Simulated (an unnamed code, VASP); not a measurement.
BeS: VASP beside the unnamed code

Contents of POSCAR:

```
BeS
1.0
    0.0000000000      2.4099631680      2.4099631680
    2.4099631680      0.0000000000      2.4099631680
    2.4099631680      2.4099631680      0.0000000000
Be S
1 1
Direct
    0.0000000000      0.0000000000      0.0000000000
    0.2500000000      0.2500000000      0.2500000000
```

File INCAR.step1:

```
SYSTEM = BeS
ALGO = Normal
EDIFF = 1E-5
ENCUT = 520
GGA = PE
ISIF = 2
ISMEAR = 0
LASPH = .TRUE.
LCHARG = .FALSE.
LREAL = .FALSE.
LWAVE = .TRUE.
NBANDS = 11
NELM = 60
PREC = Accurate
SIGMA = 0.01
```

INCAR.step2

```
SYSTEM = BeS
ALGO = Normal
EDIFF = 1E-6
ENCUT = 520
GGA = PE
HFSCREEN = 0.2079
ISIF = 2
ISMEAR = 0
ISTART = 1
LASPH = .TRUE.
LCHARG = .FALSE.
LHFCALC = .TRUE.
LREAL = .FALSE.
LWAVE = .FALSE.
NBANDS = 11
NELM = 60
PREC = Accurate
PRECFOCK = Normal
SIGMA = 0.01
```

Contents of KPOINTS:

```
k-points
0
G
  6 6 6
  0 0 0
```

Input for the unnamed code:

```yaml
crystal:
  lattice:
    - [0.0, 2.409963168, 2.409963168]
    - [2.409963168, 0.0, 2.409963168]
    - [2.409963168, 2.409963168, 0.0]
  atoms:
    - { symbol: Be, position: [0.0, 0.0, 0.0] }
    - { symbol: S, position: [0.25, 0.25, 0.25] }
kpoints:
  mp_grid: { grid: [6, 6, 6] }
  band_path:
    path:
      - [0.0, 0.0, 0.0]
      - [-0.5, -0.5, 0.0]
      - [-0.375, -0.375, 0.25]
      - [-0.375, 0.0, 0.375]
      - [0.0, 0.0, 0.5]
      - [-0.5, -0.25, 0.25]
      - [-0.0375, 0.0, 0.0375]
      - [0.0, 0.5, 0.5]
    npoints: 1
hamiltonian:
  xc: hse06
scf:
  occupations: { method: fixed }
  n_extra_bands: 4
output:
  forces: true
  stress: true
  eigenvalues: true
```

Change from the starting cell: hydrostatic strain -1.0%.

Alike in both runs: task single point; functional HSE06; k mesh 6 × 6 × 6; no spin polarisation.

|  | VASP | unnamed code |
| --- | --- | --- |
| version | VASP 6.6.1 | unnamed code |
| potentials or method | VASP PAW PBE potentials, release 64 (Be, S) | plane waves, PAW |
| plane-wave cutoff (eV) | 520 | 420 |
| occupations | gaussian, width 0.01 eV | fixed |
| valence electrons in the cell | 8 | 8 |

The unnamed code gave:

```
gap on the k mesh at the Fermi level (eV) : 4.02
pressure (GPa)                            : 2.1
```

Question: What did VASP give for the same quantities?

Answer: gap on the k mesh at the Fermi level (eV): 4.01; pressure (GPa): 2.0.

The unnamed code's warnings: stress exchange threshold loose, stress scf threshold loose.

Time and hardware:

- unnamed code: 41 s of wall time on 1 NVIDIA H100 GPU, with 2 threads of an AMD EPYC 7R13 (Zen 3).

Each time is that of a single run on a host shared with other jobs, which can slow it. A run may also have computed things that aren't shown. The unnamed code was a development build.
